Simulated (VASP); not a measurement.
A run of VASP 6.6.1 is set up as follows.

POSCAR

```
ZnO
1.0
    3.2493100000      0.0000000000      0.0000000000
   -1.6246500000      2.8139800000      0.0000000000
    0.0000000000      0.0000000000      5.2057100000
Zn O
2 2
Direct
    0.3373441224      0.6803000000      0.4958100000
    0.6714600000      0.3401200000      0.0058500000
    0.6568700000      0.3352300000      0.3892800000
    0.3302000000      0.6481400000      0.8765900000
```

File INCAR.step1:

```
PREC = Accurate
ENCUT = 520
ISMEAR = 0
SIGMA = 0.01
LREAL = False
LASPH = True
NELM = 80
NBANDS = 26
GGA = PE
ALGO = Normal
EDIFF = 1E-4
LWAVE = True
LCHARG = False
```

Contents of INCAR.step2:

```
PREC = Accurate
ENCUT = 520
EDIFF = 1E-7
ISMEAR = 0
SIGMA = 0.01
LREAL = False
LASPH = True
NELM = 80
ALGO = Normal
ISIF = 2
LWAVE = False
LCHARG = False
METAGGA = R2SCAN
LMIXTAU = True
NBANDS = 26
ISTART = 1
```

Contents of KPOINTS:

```
regular mesh
0
Gamma
  6 6 4
```

Potentials or basis: VASP PAW PBE potentials, release 64 (Zn, O).

The run is started by

```sh
$ cat potpaw_PBE.64/Zn/POTCAR potpaw_PBE.64/O/POTCAR > POTCAR
$ cp INCAR.step1 INCAR
$ mpirun -np 1 vasp_std > vasp.out
$ cp INCAR.step2 INCAR
$ mpirun -np 1 vasp_std > vasp.out
```

Question: Estimate the largest force.

Answer: 0.640 eV/Å.

Question: Predict the band gap on the k mesh.

Answer: 1.22 eV.

Question: Predict the pressure.

Answer: 0.1 GPa.

Stress tensor (GPa, compression positive):
```
 0.87 -1.28 -0.01
-1.28 -0.31 -1.40
-0.01 -1.40 -0.28
```

Caveat: the PAW data sets were made with another functional, which shifts forces and pressure a little. r2SCAN opens gaps a little over a GGA but as a rule still falls short of measured ones.

Time and hardware: the r2SCAN single point behind this (4 atoms in its input) took 5 min (wall time) on one MPI rank of AMD EPYC 7R13 (Zen 3). The host was shared, so the time is rough.
